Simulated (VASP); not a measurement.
# EuSb in VASP: a series of runs, part 2 of 2

VASP 6.6.1. Earlier steps stand in the parts before.

## 3. Single point, PBEsol, collinear spin, ferromagnetic start (46.03 Å³/atom)

This run uses another cell than the first one, of 46.03 Å³/atom.

Input file INCAR:

```
SYSTEM = EuSb
  PREC = Accurate
  ENCUT = 520
  EDIFF = 1E-6
  ISMEAR = 0
  SIGMA = 0.05
  LREAL = .False.
  LASPH = .True.
  NELM = 150
  ALGO = Normal
  ISIF = 2
  LWAVE = .False.
  LCHARG = .True.
  ISPIN = 2
  MAGMOM = 7.19 0
  LORBIT = 11
  LMAXMIX = 6
  GGA = PS
  LELF = .True.
  LVHAR = .True.
  NBANDS = 22
```

Input file KPOINTS:

```
Automatic mesh
0
Gamma
  8 8 8
  0 0 0
```

Input file POSCAR:

```
EuSb
1.0
    0.0000000000      3.5837070038      3.5837070038
    3.5837070038      0.0000000000      3.5837070038
    3.5837070038      3.5837070038      0.0000000000
Eu Sb
1 1
Direct
    0.0000000000      0.0000000000      0.0000000000
    0.2500000000      0.2500000000      0.2500000000
```

Potentials or basis: VASP PAW PBE potentials, release 64 (Eu, Sb).

On the command line:

```
cat potpaw_PBE.64/Eu/POTCAR potpaw_PBE.64/Sb/POTCAR > POTCAR
mpirun -np 1 vasp_std > vasp.out
```

It took 6.1 min on 1 thread of Intel Xeon 8259CL, shared host; peak memory 0.36 GiB.

It converged, with:

```yaml
Free_energy: -16.7987 eV
Pressure: -0.5 GPa
Band_gap_on_the_k_mesh: zero (filled and empty bands overlap)
Net_moment: 6.00 μB per cell
Site_moments: Eu +6.38; Sb -0.25 μB
Valence_electrons_inside_the_program's_atomic_spheres: Eu 14.62; Sb 2.53
```

Levels at points of the mesh, in eV from the Fermi level:
Spin up:
```
           k point  band 12  band 13  band 14  band 15  band 16  band 17
(0.00, 0.00, 0.00)    -0.29    -0.12    -0.12    -0.12     2.42     3.06
(0.50, 0.00, 0.00)    -0.32    -0.29     0.00     0.00     3.01     3.33
(0.50, 0.50, 0.00)    -0.31    -0.30     0.28     0.28     1.60     2.82
```
Spin down:
```csv
k point,band 4,band 5,band 6,band 7,band 8,band 9,band 10,band 11,band 12,band 13
"(0.00, 0.00, 0.00)",-17.72,-8.17,-0.57,-0.57,-0.57,2.26,3.62,3.62,4.20,4.20
"(0.50, 0.00, 0.00)",-17.73,-7.69,-1.57,-0.36,-0.36,3.30,3.73,3.73,3.78,4.18
"(0.50, 0.50, 0.00)",-17.74,-7.53,-1.81,-0.09,-0.09,1.88,3.12,4.13,4.13,4.17
```

Caveat: the PAW data sets were made with another functional, which shifts forces and pressure a little; spin-orbit coupling is left out, which moves the levels of the heavy elements; a cell with one magnetic atom can't hold antiferromagnetic order, which such compounds often take; semilocal functionals describe open f shells poorly, which spoils levels, moments and volumes.

## 4. Single point, PBEsol, collinear spin, ferromagnetic start (46.93 Å³/atom)

This run uses another cell than the first one, of 46.93 Å³/atom.

Input file INCAR:

```
SYSTEM = EuSb
ALGO     = Normal         ! electronic algorithm
EDIFF    = 1E-7           ! SCF threshold, eV
ENCUT    = 520            ! plane-wave cutoff, eV
GGA      = PS             ! functional
ISIF     = 2              ! what is computed and relaxed
ISMEAR   = 0              ! smearing method
ISPIN    = 2              ! spin polarisation
LASPH    = .True.         ! aspherical terms in the spheres
LCHARG   = .False.        ! write CHGCAR
LMAXMIX  = 6              ! l up to which the mixer works
LORBIT   = 11             ! projections on sites
LREAL    = .False.        ! projectors in reciprocal space
LWAVE    = .False.        ! write WAVECAR
MAGMOM   = 7.2 0          ! initial moments
NBANDS   = 22             ! bands
NELM     = 150            ! most SCF steps
PREC     = Accurate       ! precision mode
SIGMA    = 0.05           ! smearing width, eV
```

Input file KPOINTS:

```
k-points
0
Gamma
  8 8 8
  0 0 0
```

Input file POSCAR:

```
EuSb
1.0
    0.0000000000      3.6069784805      3.6069784805
    3.6069784805      0.0000000000      3.6069784805
    3.6069784805      3.6069784805      0.0000000000
Eu Sb
1 1
Direct
    0.0000000000      0.0000000000      0.0000000000
    0.2500000000      0.2500000000      0.2500000000
```

On the command line:

```
cat potpaw_PBE.64/Eu/POTCAR potpaw_PBE.64/Sb/POTCAR > POTCAR
mpirun -np 1 vasp_std > vasp.out
```

Wall time 7.3 min (1 thread of Intel Xeon 8259CL, shared host); peak memory 0.36 GiB.

The run converged. Its results:

```yaml
Free_energy: -16.7906 eV
Pressure: -1.0 GPa
Band_gap_on_the_k_mesh: zero (filled and empty bands overlap)
Net_moment: 6.00 μB per cell
Site_moments: Eu +6.39; Sb -0.25 μB
Valence_electrons_inside_the_program's_atomic_spheres: Eu 14.62; Sb 2.52
```

Levels at points of the mesh, in eV from the Fermi level:
Spin up:
```tsv
k point	band 11	band 12	band 13	band 14	band 15	band 16	band 17	band 18
(0.00, 0.00, 0.00)	-0.29	-0.29	-0.12	-0.12	-0.12	2.36	3.05	3.05
(0.50, 0.00, 0.00)	-0.31	-0.31	-0.29	0.01	0.01	2.98	3.31	3.31
(0.50, 0.50, 0.00)	-0.32	-0.31	-0.30	0.26	0.26	1.62	2.79	3.74
```
Spin down:
```tsv
k point	band 4	band 5	band 6	band 7	band 8	band 9	band 10	band 11	band 12	band 13
(0.00, 0.00, 0.00)	-17.73	-8.14	-0.56	-0.56	-0.56	2.22	3.60	3.60	4.20	4.20
(0.50, 0.00, 0.00)	-17.74	-7.68	-1.55	-0.35	-0.35	3.28	3.72	3.72	3.77	4.18
(0.50, 0.50, 0.00)	-17.75	-7.53	-1.78	-0.11	-0.11	1.90	3.09	4.13	4.13	4.18
```

Caveat: the PAW data sets were made with another functional, which shifts forces and pressure a little; spin-orbit coupling is left out, which moves the levels of the heavy elements; a cell with one magnetic atom can't hold antiferromagnetic order, which such compounds often take; semilocal functionals describe open f shells poorly, which spoils levels, moments and volumes.

## 5. Single point, PBEsol, collinear spin, ferromagnetic start (atom 1 (Eu) moved 0.05 Å along y)

Input file INCAR:

```
SYSTEM = EuSb
  ALGO = Normal
  EDIFF = 1E-6
  ENCUT = 520
  GGA = PS
  ISIF = 2
  ISMEAR = 0
  ISPIN = 2
  LASPH = .TRUE.
  LCHARG = .FALSE.
  LMAXMIX = 6
  LORBIT = 11
  LREAL = .FALSE.
  LWAVE = .FALSE.
  MAGMOM = 7.19 0
  NBANDS = 22
  NELM = 150
  PREC = Accurate
  SIGMA = 0.05
```

Input file KPOINTS:

```
k-points
0
G
  8 8 8
  0 0 0
```

Input file POSCAR:

```
EuSb
1.0
    0.0000000000      3.5601293014      3.5601293014
    3.5601293014      0.0000000000      3.5601293014
    3.5601293014      3.5601293014      0.0000000000
Eu Sb
1 1
Direct
    0.0070222169     -0.0070222169      0.0070222169
    0.2500000000      0.2500000000      0.2500000000
```

On the command line:

```
cat potpaw_PBE.64/Eu/POTCAR potpaw_PBE.64/Sb/POTCAR > POTCAR
mpirun -np 1 vasp_std > vasp.out
```

Run time: 15 min. Hardware: 1 thread of Intel Xeon 8259CL, shared host; peak memory 0.54 GiB.

It converged, with:

| Property | Result |
| --- | --- |
| Free energy | -16.7973 eV |
| Pressure | 0.0 GPa |
| Largest force | 0.176 eV/Å |
| Band gap on the k mesh | zero (filled and empty bands overlap) |
| Net moment | 6.00 μB per cell |
| Site moments | Eu +6.38; Sb -0.25 μB |
| Valence electrons inside the program's atomic spheres | Eu 14.63; Sb 2.54 |

Forces in eV/Å, atoms in the order of the input:
```
Eu   0.000 -0.176  0.000
Sb   0.000  0.176  0.000
```

Stress tensor (GPa, compression positive):
```
-0.02  0.00  0.65
 0.00 -0.06  0.00
 0.65  0.00 -0.02
```

Levels at points of the mesh, in eV from the Fermi level:
Spin up:
| k point | band 12 | band 13 | band 14 | band 15 | band 16 | band 17 |
| --- | --- | --- | --- | --- | --- | --- |
| (0.00, 0.00, 0.00) | -0.29 | -0.14 | -0.13 | -0.11 | 2.48 | 3.07 |
| (0.50, 0.00, 0.00) | -0.31 | -0.29 | -0.03 | -0.01 | 3.08 | 3.32 |
| (0.00, 0.50, 0.00) | -0.32 | -0.29 | 0.01 | 0.04 | 2.98 | 3.31 |
| (0.50, 0.50, 0.00) | -0.31 | -0.31 | 0.29 | 0.29 | 1.58 | 2.85 |
| (0.50, 0.00, 0.50) | -0.32 | -0.30 | 0.26 | 0.32 | 1.58 | 2.85 |
Spin down:
| k point | band 5 | band 6 | band 7 | band 8 | band 9 | band 10 | band 11 | band 12 |
| --- | --- | --- | --- | --- | --- | --- | --- | --- |
| (0.00, 0.00, 0.00) | -8.20 | -0.61 | -0.59 | -0.57 | 2.30 | 3.62 | 3.63 | 4.18 |
| (0.50, 0.00, 0.00) | -7.71 | -1.58 | -0.41 | -0.37 | 3.37 | 3.70 | 3.77 | 3.79 |
| (0.00, 0.50, 0.00) | -7.69 | -1.59 | -0.36 | -0.33 | 3.27 | 3.69 | 3.77 | 3.78 |
| (0.50, 0.50, 0.00) | -7.52 | -1.85 | -0.08 | -0.08 | 1.87 | 3.14 | 4.13 | 4.13 |
| (0.50, 0.00, 0.50) | -7.53 | -1.85 | -0.09 | -0.07 | 1.86 | 3.14 | 4.12 | 4.14 |

Caveat: the cell differs from its parent crystal (atom 1 (Eu) moved 0.05 Å along y); the PAW data sets were made with another functional, which shifts forces and pressure a little; spin-orbit coupling is left out, which moves the levels of the heavy elements; a cell with one magnetic atom can't hold antiferromagnetic order, which such compounds often take; semilocal functionals describe open f shells poorly, which spoils levels, moments and volumes. The state reached can hang on the start; a lower one may exist.

## 6. The runs side by side

```tsv
cell	gap on the mesh (eV)	pressure (GPa)	moment (μB)
a = 4.967 Å, angles 60.0°, 2 atoms, atomic positions A	none	1.1	6.00
a = 5.068 Å, angles 60.0°, 2 atoms, atomic positions A	none	-0.5	6.00
a = 5.101 Å, angles 60.0°, 2 atoms, atomic positions A	none	-1.0	6.00
a = 5.035 Å, angles 60.0°, 2 atoms, atomic positions B	none	0.0	6.00
```

Alike in all rows: task single point; level PBEsol; potentials or basis VASP PAW PBE potentials, release 64 (Eu, Sb); spin collinear, ferromagnetic start; k mesh 8 × 8 × 8; cutoff (eV) 520; smearing gaussian 0.05 eV.

Caveats: the PAW data sets were made with another functional, which shifts forces and pressure a little; spin-orbit coupling is left out, which moves the levels of the heavy elements; a cell with one magnetic atom can't hold antiferromagnetic order, which such compounds often take; semilocal functionals describe open f shells poorly, which spoils levels, moments and volumes.

Total energies depend on the potentials used, so only differences within one code and one set of settings carry meaning.
